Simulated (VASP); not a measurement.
# GaF (F-43m) in VASP: further runs

GaF is run at these levels: PBE; tasks: single point.

Everything below comes from runs of VASP 6.6.1. Logs are shortened: lines on timing, memory, paths and dates and some standing lists are left out, and cuts for length are marked.

**1. The cell of the first run**

Symmetry: F-43m, No. 216, cubic system. Conventional cell: a = 5.049 Å, b = 5.049 Å, c = 5.049 Å, α = 90.00°, β = 90.00°, γ = 90.00°. Ga (site symmetry -43m) has 4 F at 2.19 Å within 2.9 Å. Within 2.9 Å of F (site symmetry -43m) lie 4 Ga at 2.19 Å.

**2. Single point, PBE (16.09 Å³/atom)**

Contents of INCAR:

```
SYSTEM = GaF
  PREC = Accurate
  ENCUT = 600
  EDIFF = 1E-6
  ISMEAR = -1
  SIGMA = 0.05
  LREAL = .FALSE.
  LASPH = .TRUE.
  NELM = 120
  ALGO = Normal
  ISIF = 2
  LWAVE = .FALSE.
  LCHARG = .TRUE.
  GGA = PE
  LELF = .TRUE.
  LVHAR = .TRUE.
  NBANDS = 17
  GGA_COMPAT = .FALSE.
```

Contents of KPOINTS:

```
Automatic mesh
0
G
  9 9 9
  0 0 0
```

Contents of POSCAR:

```
GaF
1.0
    0.0000000000      2.5243544930      2.5243544930
    2.5243544930      0.0000000000      2.5243544930
    2.5243544930      2.5243544930      0.0000000000
Ga F
1 1
Direct
    0.2500000000      0.2500000000      0.2500000000
    0.0000000000      0.0000000000      0.0000000000
```

Potentials or basis: VASP PAW PBE potentials, release 64 (Ga_d, F).

Run with:

```bash
$ cat potpaw_PBE.64/Ga_d/POTCAR potpaw_PBE.64/F/POTCAR > POTCAR
$ mpirun -np 1 vasp_std > vasp.out
```

OUTCAR:

```text
SYSTEM = GaF
   PREC = Accurate
   ENCUT = 600
   EDIFF = 1E-6
   ISMEAR = -1
   LREAL = .FALSE.
   LASPH = .TRUE.
   NELM = 120
   ISIF = 2
   GGA = PE

 ion  position               nearest neighbor table
   1  0.250  0.250  0.250-   2 2.19   2 2.19   2 2.19   2 2.19
   2  0.000  0.000  0.000-   1 2.19   1 2.19   1 2.19   1 2.19

  LATTYP: Found a face centered cubic cell.
 ALAT       =     5.0487089860

  Lattice vectors:

 A1 = (   0.0000000000,   2.5243544930,   2.5243544930)
 A2 = (   2.5243544930,   0.0000000000,   2.5243544930)
 A3 = (   2.5243544930,   2.5243544930,   0.0000000000)

Analysis of symmetry for initial positions (statically):
=====================================================================
 Subroutine PRICEL returns:
 Original cell was already a primitive cell.

 Routine SETGRP: Setting up the symmetry group for a
 face centered cubic supercell.

 Subroutine GETGRP returns: Found 24 space group operations
 (whereof 24 operations were pure point group operations)
 out of a pool of 48 trial point group operations.

The static configuration has the point symmetry T_d .

Analysis of symmetry for dynamics (positions and initial velocities):
=====================================================================
 Subroutine PRICEL returns:
 Original cell was already a primitive cell.

 Routine SETGRP: Setting up the symmetry group for a
 face centered cubic supercell.

 Subroutine GETGRP returns: Found 24 space group operations
 (whereof 24 operations were pure point group operations)
 out of a pool of 48 trial point group operations.

The dynamic configuration has the point symmetry T_d .

 Subroutine INISYM returns: Found 24 space group operations
 (whereof 24 operations are pure point group operations),
 and found     1 'primitive' translations

----------------------------------------------------------------------------------------

                                     Primitive cell

  volume of cell :      32.1722

  direct lattice vectors                    reciprocal lattice vectors
     0.000000000  2.524354493  2.524354493    -0.198070438  0.198070438  0.198070438
     2.524354493  0.000000000  2.524354493     0.198070438 -0.198070438  0.198070438
     2.524354493  2.524354493  0.000000000     0.198070438  0.198070438 -0.198070438

  length of vectors
     3.569976360  3.569976360  3.569976360     0.343068062  0.343068062  0.343068062

  position of ions in fractional coordinates (direct lattice)
     0.250000000  0.250000000  0.250000000
     0.000000000  0.000000000  0.000000000

  ion indices of the primitive-cell ions
   primitive index   ion index
                 1           1
                 2           2

----------------------------------------------------------------------------------------

 KPOINTS: Automatic mesh

Automatic generation of k-mesh.
 Grid dimensions read from file:
 generate k-points for:    9    9    9

 Generating k-lattice:

  Cartesian coordinates                     Fractional coordinates (reciprocal lattice)
    -0.022007826  0.022007826  0.022007826     0.111111111  0.000000000  0.000000000
     0.022007826 -0.022007826  0.022007826     0.000000000  0.111111111  0.000000000
     0.022007826  0.022007826 -0.022007826     0.000000000  0.000000000  0.111111111

  Length of vectors
     0.038118674  0.038118674  0.038118674

  Shift w.r.t. Gamma in fractional coordinates (k-lattice)
     0.000000000  0.000000000  0.000000000

 Subroutine IBZKPT returns following result:
 ===========================================

 Found     35 irreducible k-points:

 Following reciprocal coordinates:
            Coordinates               Weight
  0.000000  0.000000  0.000000      1.000000
  0.111111  0.000000  0.000000      8.000000
  0.222222  0.000000  0.000000      8.000000
  0.333333  0.000000  0.000000      8.000000
  0.444444  0.000000  0.000000      8.000000
  0.111111  0.111111  0.000000      6.000000
[... 16 lines left out ...]
 -0.333333  0.333333  0.000000     12.000000
  0.444444  0.444444  0.000000      6.000000
 [... further k-points ...]
   k-points           NKPTS =     35   k-points in BZ     NKDIM =     35   number of bands    NBANDS=     17
   number of dos      NEDOS =    301   number of ions     NIONS =      2
   total plane-waves  NPLWV =  27000
   dimension x,y,z NGX =    30 NGY =   30 NGZ =   30
   dimension x,y,z NGXF=    60 NGYF=   60 NGZF=   60
   ions per type =               1   1
   NGX,Y,Z   is equivalent  to a cutoff of  13.97, 13.97, 13.97 a.u.
   NGXF,Y,Z  is equivalent  to a cutoff of  27.94, 27.94, 27.94 a.u.
 SYSTEM =  GaF
   PREC   = accura    normal or accurate (medium, high low for compatibility)
   ISTART =      0    job   : 0-new  1-cont  2-samecut
   ICHARG =      2    charge: 1-file 2-atom 10-const
   ISPIN  =      1    spin polarized calculation?
   LNONCOLLINEAR =      F non collinear calculations
   LSORBIT =      F    spin-orbit coupling
   LASPH  =      T    aspherical Exc in radial PAW
   ENCUT  =  600.0 eV  44.10 Ry    6.64 a.u.   7.13  7.13  7.13*2*pi/ulx,y,z
   NELM   =    120;   NELMIN=  2; NELMDL= -5     # of ELM steps
   EDIFF  = 0.1E-05   stopping-criterion for ELM
   LREAL  =      F    real-space projection
   EDIFFG = 0.1E-04   stopping-criterion for IOM
   NSW    =      0    number of steps for IOM
   IBRION =     -1    ionic relax: 0-MD 1-quasi-New 2-CG
   NFREE  =      0    steps in history (QN), initial steepest desc. (CG)
   ISIF   =      2    stress and relaxation
   ISYM   =      2    0-nonsym 1-usesym 2-fastsym
   POTIM  = 0.5000    time-step for ionic-motion
   TEBEG  =    0.0;   TEEND  =   0.0 temperature during run
   PSTRESS=    0.0 pullay stress
   NELECT =      20.0000    total number of electrons
   NUPDOWN=      -1.0000    fix difference up-down
   EMIN   =  10.00;   EMAX   =-10.00  energy-range for DOS
   EFERMI =   0.00;   METHOD = LEGACY
   ISMEAR =    -1;   SIGMA  =   0.05  broadening in eV -4-tet -1-fermi 0-gaus
   EFERMI_NEDOS =   21; number of points for ismear=-14 and -15
   IALGO  =     38    algorithm
   IMIX   =      4    mixing-type and parameters
     AMIX     =   0.40;   BMIX     =  1.00
     AMIX_MAG =   1.60;   BMIX_MAG =  1.00
  volume/ion in A,a.u.               =      16.09       108.55
  Fermi-wavevector in a.u.,A,eV,Ry     =   1.397198  2.640321 26.560764  1.952161
  Thomas-Fermi vector in A             =   2.520477
   LORBIT       =      0    0 simple, 1 ext, 2 COOP (PROOUT), +10 PAW based schemes
   GGA     = PE    functional components
   LHFCALC =     F    Hartree Fock is set to
   AEXX    =    0.0000 exact exchange contribution
   IVDW    =     0    specifies the selected vdW correction
   LEPSILON=     F    determine dielectric tensor
   LRPA    =     F    only Hartree local field effects (RPA)
 non-spin polarized calculation
  energy-cutoff  :      600.00
  volume of cell :       32.17
 maximum number of plane-waves:      1089
 NGX is ok and might be reduce to    30

 number of electron      20.0000001 magnetization

 Free energy of the ion-electron system (eV)
  ---------------------------------------------------
  ext. energy  EPLUGINS =         0.00000000
  ---------------------------------------------------
  free energy    TOTEN  =        -6.89437381 eV

  energy without entropy =       -6.89431841  energy(sigma->0) =       -6.89434611

 E-fermi :   4.2033     XC(G=0):  -9.7644

 val. band max:        3.8691585261   @ k =  -0.4444   0.4444   0.0000
 cond. band min:       4.5095817201   @ k =  -0.4444   0.4444   0.0000
 fundamental gap:      0.6404231940
 Fermi energy:         4.2032727245

 k-point     1 :       0.0000    0.0000    0.0000
  band No.  band energies     occupation
      1     -21.2671      2.00000
      2     -10.9368      2.00000
      3     -10.9368      2.00000
      4     -10.9368      2.00000
      5     -10.8186      2.00000
      6     -10.8186      2.00000
[... 9 lines left out ...]
     16      17.9477      0.00000
     17      17.9477      0.00000

 k-point     2 :       0.1111    0.0000    0.0000
  band No.  band energies     occupation
      1     -21.2511      2.00000
      2     -10.9303      2.00000
      3     -10.9303      2.00000
      4     -10.9215      2.00000
      5     -10.8189      2.00000
      6     -10.8189      2.00000
[... 9 lines left out ...]
     16      17.3871      0.00000
     17      17.4463      0.00000

 k-point     3 :       0.2222    0.0000    0.0000
  band No.  band energies     occupation
      1     -21.2106      2.00000
      2     -10.9163      2.00000
      3     -10.9163      2.00000
      4     -10.8774      2.00000
      5     -10.8171      2.00000
      6     -10.8171      2.00000
[... 9 lines left out ...]
     16      16.8331      0.00000
     17      18.7218      0.00000

 k-point     4 :       0.3333    0.0000    0.0000
  band No.  band energies     occupation
      1     -21.1643      2.00000
      2     -10.9062      2.00000
      3     -10.9062      2.00000
      4     -10.8166      2.00000
      5     -10.8091      2.00000
      6     -10.8091      2.00000
[... 9 lines left out ...]
     16      16.7180      0.00000
     17      19.2404      0.00000
[... 343 lines left out ...]
      1     -21.0936      2.00000
      2     -10.8856      2.00000
      3     -10.8396      2.00000
      4     -10.8387      2.00000
      5     -10.7988      2.00000
      6     -10.7352      2.00000
[... 9 lines left out ...]
     16      19.9675      0.00000
     17      22.0423      0.00000

 k-point    23 :      -0.3333    0.3333    0.0000
  band No.  band energies     occupation
      1     -21.0978      2.00000
      2     -10.8910      2.00000
      3     -10.8510      2.00000
      4     -10.8274      2.00000
      5     -10.8096      2.00000
      6     -10.7235      2.00000
[... 9 lines left out ...]
     16      18.8281      0.00000
     17      21.6373      0.00000

 k-point    24 :       0.4444    0.4444    0.0000
  band No.  band energies     occupation
      1     -21.0929      2.00000
      2     -10.8871      2.00000
      3     -10.8231      2.00000
      4     -10.8231      2.00000
      5     -10.7913      2.00000
      6     -10.7809      2.00000
[... 9 lines left out ...]
     16      23.7271      0.00000
     17      23.7560      0.00000

 [... further k-points ...]

------------------------ aborting loop because EDIFF is reached ----------------------------------------

  FORCE on cell =-STRESS in cart. coord.  units (eV):
  Direction    XX          YY          ZZ          XY          YZ          ZX
  --------------------------------------------------------------------------------------
  -------------------------------------------------------------------------------------
  Total        3.9695971      3.9695971      3.9695971      0.0000000      0.0000000     -0.0000000
  in kB      197.6860361    197.6860361    197.6860361      0.0000000      0.0000000     -0.0000000
  external PRESSURE =     197.6860361 kB  Pullay stress =       0.0000000 kB

 VOLUME and BASIS-vectors are now :
 -----------------------------------------------------------------------------
  energy-cutoff  :      600.00
  volume of cell :       32.17
      direct lattice vectors                 reciprocal lattice vectors
     0.000000000  2.524354493  2.524354493    -0.198070438  0.198070438  0.198070438
     2.524354493  0.000000000  2.524354493     0.198070438 -0.198070438  0.198070438
     2.524354493  2.524354493  0.000000000     0.198070438  0.198070438 -0.198070438

 POSITION                                       TOTAL-FORCE (eV/Angst)
 -----------------------------------------------------------------------------------
      1.26218      1.26218      1.26218         0.000000      0.000000      0.000000
      0.00000      0.00000      0.00000        -0.000000     -0.000000     -0.000000
 -----------------------------------------------------------------------------------
    total drift:                                0.000001      0.000001      0.000001

  FREE ENERGIE OF THE ION-ELECTRON SYSTEM (eV)
  ---------------------------------------------------
  free  energy   TOTEN  =        -6.8943738141 eV

  energy  without entropy=       -6.8943184073  energy(sigma->0) =       -6.89434611
```

Wall time 25 s (1 thread of Intel Xeon 8481C, shared host); peak memory 0.18 GiB.

What came out:

```
Free energy            : -6.8944 eV
Pressure               : 19.8 GPa
Band gap on the k mesh : 0.64 eV
```

Caveat: the cell stands under pressure; an odd mesh through Γ misses points on the zone boundary, where band edges can lie.

**3. Single point, PBE**

This run uses another cell than the first one, of 17.11 Å³/atom.

Contents of INCAR:

```
ALGO = Normal ; EDIFF = 1E-6
ENCUT = 600 ; GGA = PE
GGA_COMPAT = False ; ISIF = 2
ISMEAR = 0 ; LASPH = True
LCHARG = False ; LREAL = False
LWAVE = False ; NBANDS = 17
NELM = 120 ; PREC = Accurate
SIGMA = 0.012
```

Contents of KPOINTS:

```
k-points
0
Gamma
  9 9 9
```

Contents of POSCAR:

```
GaF
1.0
    0.0000000000      2.5769602800      2.5769602800
    2.5769602800      0.0000000000      2.5769602800
    2.5769602800      2.5769602800      0.0000000000
Ga F
1 1
Direct
    0.2500000000      0.2500000000      0.2500000000
    0.0000000000      0.0000000000      0.0000000000
```

Potentials or basis: VASP PAW PBE potentials, release 64 (Ga_d, F).

Run with:

```bash
$ cat potpaw_PBE.64/Ga_d/POTCAR potpaw_PBE.64/F/POTCAR > POTCAR
$ mpirun -np 1 vasp_std > vasp.out
```

It took 28 s on 1 thread of Intel Xeon 8481C, shared host; peak memory 0.18 GiB.

It converged, with:

```yaml
Free_energy: -7.1159 eV
Pressure: 14.5 GPa
Band_gap_on_the_k_mesh: 1.01 eV
```

Levels at points of the mesh, in eV from the valence-band top:
| k point | band 8 | band 9 | band 10 | band 11 | band 12 | band 13 |
| --- | --- | --- | --- | --- | --- | --- |
| (0.00, 0.00, 0.00) | -5.57 | -5.57 | -5.38 | 6.68 | 6.68 | 6.68 |

Caveat: the cell stands under pressure; an odd mesh through Γ misses points on the zone boundary, where band edges can lie.
